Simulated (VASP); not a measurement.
A run of VASP 6.6.1 is set up as follows.

File INCAR:

```
  PREC = Accurate
  ENCUT = 520
  EDIFF = 1E-7
  ISMEAR = 0
  SIGMA = 0.1
  LREAL = False
  LASPH = True
  NELM = 80
  ALGO = Normal
  ISIF = 2
  LWAVE = False
  LCHARG = False
  LDIPOL = True
  IDIPOL = 3
  DIPOL = 0.5 0.5 0.499
  GGA = PE
  IVDW = 12
  NBANDS = 102
```

The input KPOINTS:

```
regular mesh
0
Gamma
  6 6 1
```

File POSCAR:

```
Rh
1.0
    4.6459122621      0.0000000000      0.0000000000
   -2.3229561310      4.0234780427      0.0000000000
    0.0000000000      0.0000000000     23.5703121307
Rh
12
Direct
    0.0000000000      0.3333333333      0.3606231412
    0.3333333333      0.0000000000      0.3606231412
    0.6666666667      0.6666666667      0.3606231412
    0.3333333333      0.3333333333      0.4535410471
    0.6666666667      0.0000000000      0.4535410471
    0.0000000000      0.6666666667      0.4535410471
    0.6666666667      0.3333333333      0.5447070090
    0.0000000000      0.0000000000      0.5447070090
    0.3333333333      0.6666666667      0.5447070090
    0.0000000000      0.3333333333      0.6368780310
    0.3333333333      0.0000000000      0.6368780310
    0.6666666667      0.6666666667      0.6368780310
```

Potentials or basis: VASP PAW PBE potentials, release 64 (Rh_pv).

Run with:

```bash
$ cat potpaw_PBE.64/Rh_pv/POTCAR > POTCAR
$ mpirun -np 1 vasp_std > vasp.out
```

Problem. What does it give for the dispersion energy per atom?

Solution. -0.485 eV.

Problem. Predict the band gap on the k mesh.

Solution. Zero (bands 90 and 91 overlap by 0.33 eV).

Problem. What does it give for the largest force?

Solution. 0.145 eV/Å.

Forces on the atoms (eV/Å):
```
Rh   0.000  0.000  0.133
Rh   0.000  0.000  0.133
Rh   0.000  0.000  0.133
Rh   0.000  0.000 -0.145
Rh   0.000  0.000 -0.145
Rh   0.000  0.000 -0.145
Rh   0.000  0.000  0.006
Rh   0.000  0.000  0.006
Rh   0.000  0.000  0.006
Rh   0.000  0.000  0.006
Rh   0.000  0.000  0.006
Rh   0.000  0.000  0.006
```

The PBE+D3(BJ) single point behind this (12 atoms in its input) took 14 min on one MPI rank of Intel Xeon Platinum 8488C (Sapphire Rapids). The host was shared with other jobs.
